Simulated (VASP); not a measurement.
**Re: single point with PBE**

Re:

```
CELL_PARAMETERS angstrom
2.76080 0.00000 0.00000
-1.38040 2.39092 0.00000
0.00000 0.00000 4.45820
ATOMIC_POSITIONS crystal
Re 0.33333 0.66667 0.25000
Re 0.66667 0.33333 0.75000
```

```yaml
Program: VASP 6.6.1
Task: single point
Functional: PBE
Potentials_or_basis: VASP PAW PBE potentials, release 64 (Re)
Cutoff: 600 eV
k_mesh: 14 × 14 × 8
Occupations: gaussian, width 0.5 eV
Spin: no spin polarisation
```

```json
{
  "Pressure": "6.4 GPa",
  "Band gap on the k mesh": "zero (bands 7 and 8 overlap by 3.27 eV)"
}
```

Stress tensor (GPa, compression positive):
```
6.83 0.00 0.00
0.00 6.83 0.00
0.00 0.00 5.50
```

Levels at points of the mesh, in eV from the Fermi level:
| k point | band 4 | band 5 | band 6 | band 7 | band 8 | band 9 | band 10 | band 11 |
| --- | --- | --- | --- | --- | --- | --- | --- | --- |
| (0.00, 0.00, 0.00) | -1.61 | -1.60 | -0.77 | -0.77 | 0.17 | 0.17 | 0.59 | 3.34 |
| (0.50, 0.00, 0.00) | -1.96 | -1.76 | -1.40 | -0.63 | 3.94 | 4.35 | 4.47 | 6.03 |
| (0.00, 0.00, 0.50) | -2.40 | -1.74 | -1.74 | -1.74 | -1.74 | 2.52 | 2.52 | 2.52 |
| (0.50, 0.00, 0.50) | -4.12 | 0.37 | 0.37 | 0.90 | 0.90 | 4.25 | 4.25 | 4.75 |

It took 23 s on 1 thread of Intel Xeon 8481C (shared host), peak memory 0.2 GiB.

Caveat: the cell stands under pressure; so wide a smearing shifts energies and pressures; spin-orbit coupling is left out, which moves the levels of the heavy elements.
